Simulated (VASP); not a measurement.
Here is a VASP 6.6.1 calculation.

The input INCAR:

```
ALGO = Normal
DIPOL = 0.5 0.5 0.500
EDIFF = 1E-6
ENCUT = 400
GGA = PE
GGA_COMPAT = False
IDIPOL = 3
ISIF = 2
ISMEAR = 0
IVDW = 12
LASPH = True
LCHARG = True
LDIPOL = True
LELF = True
LREAL = False
LVACPOTAV = True
LVHAR = True
LWAVE = False
NBANDS = 19
NELM = 120
NELMDL = -8
PREC = Accurate
SIGMA = 0.02
```

KPOINTS

```
k-points
0
Gamma
  9 9 1
```

The input POSCAR:

```
ZrS2
1.0
    3.5280000000      0.0000000000      0.0000000000
   -1.7640000000      3.0553376246      0.0000000000
    0.0000000000      0.0000000000     32.0000000000
Zr S
1 2
Direct
    0.0000000000      0.0000000000      0.5000000000
    0.3333333333      0.6666666667      0.5455781250
    0.6666666667      0.3333333333      0.4544218750
```

Potentials or basis: VASP PAW PBE potentials, release 64 (Zr_sv, S).

Launch:

```sh
$ cat potpaw_PBE.64/Zr_sv/POTCAR potpaw_PBE.64/S/POTCAR > POTCAR
$ mpirun -np 1 vasp_std > vasp.out
```

Problem. Predict the dispersion energy per atom.

Solution. -0.264 eV.

Problem. Predict the largest force.

Solution. 0.726 eV/Å.

Forces on the atoms (eV/Å):
```
Zr   0.000  0.000  0.000
S    0.000  0.000  0.726
S    0.000  0.000 -0.726
```

Timing: the PBE+D3(BJ) single point behind this (3 atoms in its input) needed 79 s on one MPI rank of Intel Xeon (Emerald Rapids). The host was shared with other jobs.
